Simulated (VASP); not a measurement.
Here is a VASP 6.6.1 calculation.

INCAR

```
  ALGO = Normal
  EDIFF = 1E-8
  ENCUT = 600
  IBRION = 6
  ISIF = 3
  ISMEAR = 0
  LASPH = True
  LCHARG = False
  LREAL = False
  LWAVE = False
  NBANDS = 15
  NELM = 80
  NFREE = 2
  NSW = 1
  POTIM = 0.015
  PREC = Accurate
  SIGMA = 0.01
```

KPOINTS

```
k-points
0
Gamma
  10 10 10
```

Contents of POSCAR:

```
CaSe
1.0
    3.4751000000      0.0000000000      0.0000000000
    0.0000000000      3.4751000000      0.0000000000
    0.0000000000      0.0000000000      3.4751000000
Ca Se
1 1
Direct
    0.0000000000      0.0000000000      0.0000000000
    0.5000000000      0.5000000000      0.5000000000
```

Potentials or basis: VASP PAW LDA potentials, release 64 (Ca_sv, Se).

Run with:

```console
$ cat potpaw_LDA.64/Ca_sv/POTCAR potpaw_LDA.64/Se/POTCAR > POTCAR
$ mpirun -np 1 vasp_std > vasp.out
```

Problem. What does it give for the elastic constants C11, C12, C44?

Solution. 204, 17, 6 GPa.

Problem. Predict the Voigt bulk modulus.

Solution. 79 GPa.

Problem. What does it give for the highest phonon frequency at Γ, LO-TO splitting left out?

Solution. 140 cm⁻¹.

Elastic tensor in Voigt notation (GPa, in the Cartesian axes of the cell as first typed):
```
204  17  17   0   0   0
 17 204  17   0   0   0
 17  17 204   0   0   0
  0   0   0   6   0   0
  0   0   0   0   6   0
  0   0   0   0   0   6
```

Pressure term: the cell is under a pressure of 4.5 GPa, the mean of the first three numbers on OUTCAR's first "in kB" line. By convention, VASP's IBRION = 6 tables give the curvature of the energy in logarithmic strain, while the moduli and stability follow from the slopes of stress against strain. In a stressed cell the two differ by the pressure in the nine constants of the upper-left block (C11, C12, …, C33). So 4.5 GPa was added to those nine, and the others, such as C44, are unchanged. That makes C11 204 GPa in place of 200, and the Voigt bulk modulus 79 GPa in place of 75.

Caveat: the cell is under stress, which shifts elastic constants.

The LDA elastic-constant run behind this (2 atoms in its input) took 13 min of wall time on one MPI rank of Intel Xeon 6975P-C (Granite Rapids). The host was shared, so the time is rough.
